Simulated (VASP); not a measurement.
## Cs2SnI6: single point with r2SCAN

Cs2SnI6:

```
Cs Sn I
1.0
     0.00000    5.92039    5.92039
     5.92039    0.00000    5.92039
     5.92039    5.92039    0.00000
Cs Sn I
2 1 6
Direct
  0.25000 0.25000 0.25000
  0.75000 0.75000 0.75000
  0.00000 0.00000 0.00000
  0.24365 0.75635 0.75635
  0.24365 0.75635 0.24365
  0.75635 0.24365 0.75635
  0.75635 0.24365 0.24365
  0.75635 0.75635 0.24365
  0.24365 0.24365 0.75635
```

* Program: VASP 6.6.1
* Task: single point
* Functional: r2SCAN
* Potentials or basis: VASP PAW PBE potentials, release 64 (Cs_sv, Sn_d, I)
* Cutoff: 550 eV
* k mesh: 4 × 4 × 4
* Occupations: gaussian, width 0.01 eV
* Spin: no spin polarisation

```json
{
 "Pressure": "0.0 GPa",
 "Band gap on the k mesh": "0.46 eV"
}
```

Levels at points of the mesh, in eV from the valence-band top:
| k point | band 34 | band 35 | band 36 | band 37 | band 38 | band 39 | band 40 | band 41 |
| --- | --- | --- | --- | --- | --- | --- | --- | --- |
| (0.00, 0.00, 0.00) | -0.47 | 0.00 | 0.00 | 0.00 | 0.46 | 4.52 | 4.52 | 4.52 |
| (0.50, 0.00, 0.00) | -0.45 | -0.33 | -0.27 | -0.27 | 1.34 | 3.96 | 5.49 | 5.49 |
| (0.50, 0.50, 0.00) | -0.67 | -0.67 | -0.64 | -0.02 | 1.64 | 4.96 | 4.96 | 5.13 |

Wall time 7.6 min on 1 thread of Intel(R) Xeon(R) 6975P-C (Granite Rapids), on a shared host, peak memory 0.71 GiB.

Caveat: semilocal functionals underestimate gaps, and a narrow one can read as zero; the PAW data sets were made with another functional, which shifts forces and pressure a little; spin-orbit coupling is left out, which moves the levels of the heavy elements. A k mesh can miss the band edges.
